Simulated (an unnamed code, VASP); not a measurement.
## CsCl in VASP and in the unnamed code

The input INCAR:

```
SYSTEM = CsCl
  PREC = Accurate
  ENCUT = 500
  EDIFF = 1E-6
  ISMEAR = 0
  SIGMA = 0.02
  LREAL = .False.
  LASPH = .True.
  NELM = 120
  ALGO = Normal
  ISIF = 2
  LWAVE = .False.
  LCHARG = .True.
  GGA = PE
  LELF = .True.
  LVHAR = .True.
  NBANDS = 15
  GGA_COMPAT = .False.
```

File KPOINTS:

```
regular mesh
0
Gamma
  6 6 6
  0 0 0
```

File POSCAR:

```
CsCl
1.0
    0.0000000000      3.4598772000      3.4598772000
    3.4598772000      0.0000000000      3.4598772000
    3.4598772000      3.4598772000      0.0000000000
Cs Cl
1 1
Direct
    0.0000000000      0.0000000000      0.0000000000
    0.5000000000      0.5000000000      0.5000000000
```

Input for the unnamed code:

```yaml
crystal:
  lattice:
    - [0.0, 3.4598772, 3.4598772]
    - [3.4598772, 0.0, 3.4598772]
    - [3.4598772, 3.4598772, 0.0]
  atoms:
    - { symbol: Cs, position: [0.0, 0.0, 0.0] }
    - { symbol: Cl, position: [0.5, 0.5, 0.5] }
basis:
  ecutwfc: 420
kpoints:
  mp_grid: { grid: [6, 6, 6] }
hamiltonian:
  xc: pbe
scf:
  occupations: { method: gaussian, width: 0.02 }
output:
  forces: true
  stress: true
  eigenvalues: true
```

Alike in both runs: task single point; functional PBE; k mesh 6 × 6 × 6; occupations gaussian, width 0.02 eV; no spin polarisation.

|  | VASP | unnamed code |
| --- | --- | --- |
| version | VASP 6.6.1 | unnamed code |
| potentials or method | VASP PAW PBE potentials, release 64 (Cs_sv, Cl), cutoff 500 eV | scalar-relativistic, plane waves, PAW |
| valence electrons in the cell | 16 | 16 |

The unnamed code gave:

```
gap on the k mesh at the Fermi level (eV) : 5.02
least direct gap on the mesh (eV)         : 5.06
pressure (GPa)                            : 1.0
```

**Question.** Estimate VASP's values.

**Answer.** gap on the k mesh at the Fermi level (eV): 5.01; least direct gap on the mesh (eV): 5.05; pressure (GPa): 1.0.

Neither program's run includes spin-orbit coupling.

Time and hardware:

|  | VASP | unnamed code |
| --- | --- | --- |
| wall time | not given | 0.76 s |
| run on | 1 core | 1 thread |
| processor | Intel Xeon 8259CL | not recorded |
| launch command | `mpirun -np 1 vasp_std > vasp.out` | `dft run input.yaml --threads 1 --pin off --max-ram 1331MiB --backend cpu --events-out ev --progress --plain --runs-dir out` |

Each run was timed once on a host shared with other jobs, which can slow it. A run may also have computed things that aren't shown. The unnamed code was a development build. These times show the scale of the cost.
